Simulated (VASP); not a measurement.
Runs of VASP 6.6.1 on La2NbO3. The structure is that of space group P6/mmm (No. 191), or close to it. The cells are those of the table. The cell was generated, and may not be a known phase.

```csv
task,spin,cell,gap on the mesh (eV),pressure (GPa),moment (μB)
single point,off,"a = 6.023, b = 6.023, c = 3.324 Å, angles 90.0, 90.0, 120.0°, 6 atoms",none,(a),-
relaxation of cell and atoms,collinear,"relaxed from a = 6.023, b = 6.023, c = 3.324 Å, angles 90.0, 90.0, 120.0°, 6 atoms",none,-0.2,3.96
single point,collinear,"a = 6.435, b = 6.435, c = 3.247 Å, angles 90.0, 90.0, 120.0°, 6 atoms",none,-0.2,3.96
single point,collinear,"a = 6.023, b = 6.023, c = 3.324 Å, angles 90.0, 90.0, 120.0°, 6 atoms",none,10.2,3.94
```

Alike in all rows: level PBE; potentials or basis VASP PAW PBE potentials, release 64 (La, Nb_sv, O); k mesh 3 × 3 × 6; cutoff (eV) 600; smearing gaussian 0.1 eV.

**Question.** Estimate the missing entries.

**Answer.** (a) 8.6.

Caveats: all runs use coarse meshes; spin-orbit coupling is left out, which moves the levels of the heavy elements; an odd number of electrons without spin polarisation forces a metal (at least some runs); a magnetic or distorted state may lie lower (at least some runs).

A k mesh can miss the band edges, and the runs leave out spin-orbit coupling on La, Nb.

A gap of «none» marks levels without a gap at the run's occupations.

Wall time of the runs with 6 atoms in the input: PBE single point (3 runs), 2.7 to 7.9 min each; PBE cell relaxation, 22 min. They ran on one MPI rank of virtual AMD Turin. Launch command: `mpirun -np 1 vasp_std > vasp.out`. This isn't a like-for-like benchmark. The hosts were shared, so the times are rough.
